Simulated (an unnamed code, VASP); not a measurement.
# Two plane-wave programs on InPd

```
In Pd
1.0
     3.27188    0.03272    0.00000
     0.03272    3.27188    0.00000
     0.00000    0.00000    3.27188
In Pd
1 1
Cartesian
  0.0000 0.0000 0.0000
  1.6523 1.6523 1.6359
```

Alike in both runs: task single point; functional PBE; k mesh 7 × 7 × 7; occupations fermi-dirac, width 0.05 eV; no spin polarisation.

|  | VASP | unnamed code |
| --- | --- | --- |
| version | VASP 6.6.1 | unnamed code |
| potentials or method | VASP PAW PBE potentials, release 64 (In_d, Pd) | unnamed-code PAW |
| plane-wave cutoff (eV) | 500 | 420 |
| valence electrons in the cell | 23 | 31 |

|  | VASP | unnamed code | unnamed code less VASP |
| --- | --- | --- | --- |
| gap on the k mesh at the Fermi level (eV) | none | none | - |
| pressure (GPa) | 4.0 | 4.0 | -0.06 |
| traceless stress, the component that is largest in VASP (GPa) | -0.89 | -0.88 | +0.012 |

A gap of «none» marks a metal or a gap that the smearing closes. The functional is the same, so the differences come from potentials, cutoffs and numerics. VASP's potentials hold 23 valence electrons a cell and the unnamed code's 31, so a difference there can come from the potentials and not from the codes.

Run times:

|  | VASP | unnamed code |
| --- | --- | --- |
| wall time | not given | 0.98 s |
| run on | 1 core | 2 threads |
| processor | Intel Xeon 8259CL | Arm Neoverse V2 |
| launch command | `mpirun -np 1 vasp_std > vasp.out` | `dft run input.yaml --threads 2 --pin off --max-ram 5632MiB --backend cpu --events-out ev --progress --plain --runs-dir out` |

Each time is that of a single run on a host shared with other jobs, which can slow it. A time includes anything else that the run computed. The unnamed code was a development build.
